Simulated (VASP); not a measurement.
# S (I4/mmm) in VASP: electric field gradients with PBE

Aim: the electric field gradients of S with PBE.

All numbers are computed with VASP 6.6.1; they aren't measurements. Logs are shortened: lines on timing, memory, paths and dates and some standing lists are left out, and cuts for length are marked.

## Step 1: The cell of the first run

The structure is tetragonal, space group I4/mmm (No. 139). Conventional cell: a = 3.185 Å, b = 3.185 Å, c = 3.114 Å, α = 90.00°, β = 90.00°, γ = 90.00°. S (site symmetry 4/mmm) has 14 S at 2.74 to 3.18 Å within 3.6 Å.

## Step 2: Electric field gradients, PBE (z stretched by -1.5 % at fixed volume)

INCAR

```
SYSTEM = S
  PREC = Accurate
  ENCUT = 520
  EDIFF = 1E-8
  ISMEAR = -1
  SIGMA = 0.03
  LREAL = .FALSE.
  LASPH = .TRUE.
  NELM = 100
  ALGO = Normal
  ISIF = 2
  LWAVE = .FALSE.
  LCHARG = .FALSE.
  GGA = PE
  LEFG = .TRUE.
  NBANDS = 9
```

KPOINTS

```
regular mesh
0
G
  20 20 20
  0 0 0
```

POSCAR

```
S
1.0
   -1.5924908348      1.5924908348      1.5567944952
    1.5924908348     -1.5924908348      1.5567944952
    1.5924908348      1.5924908348     -1.5567944952
S
1
Direct
    0.0000000000      0.0000000000      0.0000000000
```

Potentials or basis: VASP PAW PBE potentials, release 64 (S).

Command:

```console
> cat potpaw_PBE.64/S/POTCAR > POTCAR
> mpirun -np 1 vasp_std > vasp.out
```

OUTCAR:

```text
SYSTEM = S
   PREC = Accurate
   ENCUT = 520
   EDIFF = 1E-8
   ISMEAR = -1
   LREAL = .FALSE.
   LASPH = .TRUE.
   NELM = 100
   ISIF = 2
   GGA = PE

 ion  position               nearest neighbor table
   1  0.000  0.000  0.000-

  LATTYP: Found a body centered tetragonal cell.
 ALAT       =     3.1849816696
 C/A-ratio  =     0.9775845871

  Lattice vectors:

 A1 = (  -1.5924908348,   1.5924908348,   1.5567944952)
 A2 = (   1.5924908348,  -1.5924908348,   1.5567944952)
 A3 = (   1.5924908348,   1.5924908348,  -1.5567944952)

Analysis of symmetry for initial positions (statically):
=====================================================================
 Subroutine PRICEL returns:
 Original cell was already a primitive cell.

 Routine SETGRP: Setting up the symmetry group for a
 body centered tetragonal supercell.

 Subroutine GETGRP returns: Found 16 space group operations
 (whereof 16 operations were pure point group operations)
 out of a pool of 16 trial point group operations.

The static configuration has the point symmetry D_4h.

Analysis of symmetry for dynamics (positions and initial velocities):
=====================================================================
 Subroutine PRICEL returns:
 Original cell was already a primitive cell.

 Routine SETGRP: Setting up the symmetry group for a
 body centered tetragonal supercell.

 Subroutine GETGRP returns: Found 16 space group operations
 (whereof 16 operations were pure point group operations)
 out of a pool of 16 trial point group operations.

The dynamic configuration has the point symmetry D_4h.

 Subroutine INISYM returns: Found 16 space group operations
 (whereof 16 operations are pure point group operations),
 and found     1 'primitive' translations

----------------------------------------------------------------------------------------

                                     Primitive cell

  volume of cell :      15.7923

  direct lattice vectors                    reciprocal lattice vectors
    -1.592490835  1.592490835  1.556794495     0.000000000  0.313973550  0.321172770
     1.592490835 -1.592490835  1.556794495     0.313973550  0.000000000  0.321172770
     1.592490835  1.592490835 -1.556794495     0.313973550  0.313973550  0.000000000

  length of vectors
     2.737820889  2.737820889  2.737820889     0.449145119  0.449145119  0.444025652

  position of ions in fractional coordinates (direct lattice)
     0.000000000  0.000000000  0.000000000

  ion indices of the primitive-cell ions
   primitive index   ion index
                 1           1

----------------------------------------------------------------------------------------

 KPOINTS: regular mesh

Automatic generation of k-mesh.
 Grid dimensions read from file:
 generate k-points for:   20   20   20

 Generating k-lattice:

  Cartesian coordinates                     Fractional coordinates (reciprocal lattice)
     0.000000000  0.015698677  0.016058638     0.050000000  0.000000000  0.000000000
     0.015698677  0.000000000  0.016058638     0.000000000  0.050000000  0.000000000
     0.015698677  0.015698677  0.000000000     0.000000000  0.000000000  0.050000000

  Length of vectors
     0.022457256  0.022457256  0.022201283

  Shift w.r.t. Gamma in fractional coordinates (k-lattice)
     0.000000000  0.000000000  0.000000000

 Subroutine IBZKPT returns following result:
 ===========================================

 Found    641 irreducible k-points:

 Following reciprocal coordinates:
            Coordinates               Weight
  0.000000  0.000000  0.000000      1.000000
  0.050000 -0.000000  0.000000      8.000000
  0.100000  0.000000  0.000000      8.000000
  0.150000 -0.000000  0.000000      8.000000
  0.200000  0.000000  0.000000      8.000000
  0.250000 -0.000000  0.000000      8.000000
[... 16 lines left out ...]
 -0.400000  0.050000  0.000000     16.000000
 -0.350000  0.050000  0.000000     16.000000
 [... further k-points ...]
   k-points           NKPTS =    641   k-points in BZ     NKDIM =    641   number of bands    NBANDS=      9
   number of dos      NEDOS =    301   number of ions     NIONS =      1
   total plane-waves  NPLWV =   8000
   dimension x,y,z NGX =    20 NGY =   20 NGZ =   20
   dimension x,y,z NGXF=    40 NGYF=   40 NGZF=   40
   ions per type =               1
   NGX,Y,Z   is equivalent  to a cutoff of  12.14, 12.14, 12.14 a.u.
   NGXF,Y,Z  is equivalent  to a cutoff of  24.29, 24.29, 24.29 a.u.
 SYSTEM =  S
   PREC   = accura    normal or accurate (medium, high low for compatibility)
   ISTART =      0    job   : 0-new  1-cont  2-samecut
   ICHARG =      2    charge: 1-file 2-atom 10-const
   ISPIN  =      1    spin polarized calculation?
   LNONCOLLINEAR =      F non collinear calculations
   LSORBIT =      F    spin-orbit coupling
   LASPH  =      T    aspherical Exc in radial PAW
   ENCUT  =  520.0 eV  38.22 Ry    6.18 a.u.   5.09  5.09  5.09*2*pi/ulx,y,z
   NELM   =    100;   NELMIN=  2; NELMDL= -5     # of ELM steps
   EDIFF  = 0.1E-07   stopping-criterion for ELM
   LREAL  =      F    real-space projection
   EDIFFG = 0.1E-06   stopping-criterion for IOM
   NSW    =      0    number of steps for IOM
   IBRION =     -1    ionic relax: 0-MD 1-quasi-New 2-CG
   NFREE  =      0    steps in history (QN), initial steepest desc. (CG)
   ISIF   =      2    stress and relaxation
   ISYM   =      2    0-nonsym 1-usesym 2-fastsym
   POTIM  = 0.5000    time-step for ionic-motion
   TEBEG  =    0.0;   TEEND  =   0.0 temperature during run
   PSTRESS=    0.0 pullay stress
   NELECT =       6.0000    total number of electrons
   NUPDOWN=      -1.0000    fix difference up-down
   EMIN   =  10.00;   EMAX   =-10.00  energy-range for DOS
   EFERMI =   0.00;   METHOD = LEGACY
   ISMEAR =    -1;   SIGMA  =   0.03  broadening in eV -4-tet -1-fermi 0-gaus
   EFERMI_NEDOS =   21; number of points for ismear=-14 and -15
   IALGO  =     38    algorithm
   IMIX   =      4    mixing-type and parameters
     AMIX     =   0.40;   BMIX     =  1.00
     AMIX_MAG =   1.60;   BMIX_MAG =  1.00
  volume/ion in A,a.u.               =      15.79       106.57
  Fermi-wavevector in a.u.,A,eV,Ry     =   1.185706  2.240659 19.128400  1.405898
  Thomas-Fermi vector in A             =   2.321894
   LORBIT       =      0    0 simple, 1 ext, 2 COOP (PROOUT), +10 PAW based schemes
   GGA     = PE    functional components
   LHFCALC =     F    Hartree Fock is set to
   AEXX    =    0.0000 exact exchange contribution
   IVDW    =     0    specifies the selected vdW correction
   LEPSILON=     F    determine dielectric tensor
   LRPA    =     F    only Hartree local field effects (RPA)
 non-spin polarized calculation
  energy-cutoff  :      520.00
  volume of cell :       15.79
 maximum number of plane-waves:       436
   NGX = 11   NGY = 11   NGZ = 11

 number of electron       5.9999998 magnetization

 Free energy of the ion-electron system (eV)
  ---------------------------------------------------
  ext. energy  EPLUGINS =         0.00000000
  ---------------------------------------------------
  free energy    TOTEN  =        -2.99980881 eV

  energy without entropy =       -2.99752033  energy(sigma->0) =       -2.99866457

 E-fermi :   7.6030     XC(G=0): -11.1747

 val. band max:        7.5966280157   @ k =  -0.3000   0.5000   0.2000
 cond. band min:       7.6050276704   @ k =  -0.0500   0.4000   0.0500
 fundamental gap:      0.0083996547
 Fermi energy:         7.6030056442

 k-point     1 :       0.0000    0.0000    0.0000
  band No.  band energies     occupation
      1      -9.2371      2.00000
      2      10.6907      0.00000
      3      10.6907      0.00000
      4      10.7528      0.00000
      5      19.6058      0.00000
      6      20.0479      0.00000
      7      20.0479      0.00000
      8      22.1008      0.00000
      9      23.2947      0.00000

 k-point     2 :       0.0500   -0.0000    0.0000
  band No.  band energies     occupation
      1      -9.1738      2.00000
      2      10.4112      0.00000
      3      10.5658      0.00000
      4      10.7016      0.00000
      5      19.5661      0.00000
      6      20.0067      0.00000
      7      20.1560      0.00000
      8      22.3059      0.00000
      9      23.1503      0.00000
[... 253 lines left out ...]
 k-point    24 :      -0.3500    0.0500    0.0000
  band No.  band energies     occupation
      1      -6.6800      2.00000
      2       3.4344      2.00000
      3       8.0106      0.00000
      4       9.8664      0.00000
      5      16.3157      0.00000
      6      16.8395      0.00000
      7      23.5633      0.00000
      8      24.9426      0.00000
      9      26.7870      0.00000

 [... further k-points ...]

------------------------ aborting loop because EDIFF is reached ----------------------------------------

  FORCE on cell =-STRESS in cart. coord.  units (eV):
  Direction    XX          YY          ZZ          XY          YZ          ZX
  --------------------------------------------------------------------------------------
  -------------------------------------------------------------------------------------
  Total       -0.0880554     -0.0880554      0.1330008      0.0000000     -0.0000000      0.0000000
  in kB       -8.9334996     -8.9334996     13.4933462      0.0000000     -0.0000000      0.0000000
  external PRESSURE =      -1.4578843 kB  Pullay stress =       0.0000000 kB

 VOLUME and BASIS-vectors are now :
 -----------------------------------------------------------------------------
  energy-cutoff  :      520.00
  volume of cell :       15.79
      direct lattice vectors                 reciprocal lattice vectors
    -1.592490835  1.592490835  1.556794495     0.000000000  0.313973550  0.321172770
     1.592490835 -1.592490835  1.556794495     0.313973550  0.000000000  0.321172770
     1.592490835  1.592490835 -1.556794495     0.313973550  0.313973550  0.000000000

 POSITION                                       TOTAL-FORCE (eV/Angst)
 -----------------------------------------------------------------------------------
      0.00000      0.00000      0.00000        -0.000000     -0.000000     -0.000000
 -----------------------------------------------------------------------------------
    total drift:                                0.000000      0.000000     -0.000000

  FREE ENERGIE OF THE ION-ELECTRON SYSTEM (eV)
  ---------------------------------------------------
  free  energy   TOTEN  =        -2.9998088062 eV

  energy  without entropy=       -2.9975203288  energy(sigma->0) =       -2.99866457

 Electric field gradients (V/A^2)
---------------------------------------------------------------------
 ion       V_xx      V_yy      V_zz      V_xy      V_xz      V_yz
---------------------------------------------------------------------
   1      -0.504    -0.504     1.008     0.001     0.001     0.001
---------------------------------------------------------------------

 Electric field gradients after diagonalization (V/A^2)
 (convention: |V_zz| > |V_xx| > |V_yy|)
----------------------------------------------------------------------
 ion       V_xx      V_yy      V_zz     asymmetry (V_yy - V_xx)/ V_zz
----------------------------------------------------------------------
   1      -0.505    -0.503     1.008       0.001
----------------------------------------------------------------------

           NMR quadrupolar parameters

 Cq : quadrupolar parameter    Cq=e*Q*V_zz/h
 eta: asymmetry parameters     (V_yy - V_xx)/ V_zz
 Q  : nuclear electric quadrupole moment in mb (millibarn)
----------------------------------------------------------------------
 ion       Cq(MHz)       eta       Q (mb)
----------------------------------------------------------------------
   1       0.002       0.001       1.000
----------------------------------------------------------------------
```

It took 37 s on 1 thread of Intel Xeon Platinum 8488C (Sapphire Rapids), shared host; peak memory 0.18 GiB.

What came out:

* Free energy: -2.9998 eV
* Pressure: -0.1 GPa
* Band gap on the k mesh: zero (bands 3 and 4 overlap by 7.23 eV)
* Largest electric field gradient by atom: S +1.0 V/Å²

Stress tensor (GPa, compression positive):
```
-0.89  0.00  0.00
 0.00 -0.89  0.00
 0.00  0.00  1.35
```

Levels at points of the mesh, in eV from the Fermi level:
| k point | band 1 | band 2 | band 3 | band 4 | band 5 | band 6 | band 7 | band 8 |
| --- | --- | --- | --- | --- | --- | --- | --- | --- |
| (0.00, 0.00, 0.00) | -16.84 | 3.09 | 3.09 | 3.15 | 12.00 | 12.44 | 12.44 | 14.50 |
| (0.50, 0.00, 0.00) | -12.39 | -7.34 | -0.04 | 2.19 | 7.52 | 8.21 | 18.12 | 19.01 |
| (0.50, 0.50, 0.00) | -12.53 | -7.41 | 0.18 | 2.46 | 7.83 | 8.64 | 17.73 | 18.41 |
| (0.50, 0.50, 0.50) | -9.30 | -3.65 | -3.65 | -3.23 | 3.97 | 4.17 | 22.09 | 22.09 |

Electric field gradients, principal values (V/Å²):
```
atom   least  middle  greatest (by size)
 1 S  -0.503  -0.505               1.008
```

Caveat: without QUAD_EFG the Cq values of the log hold for a quadrupole moment of 1 mb, not for the nuclei.
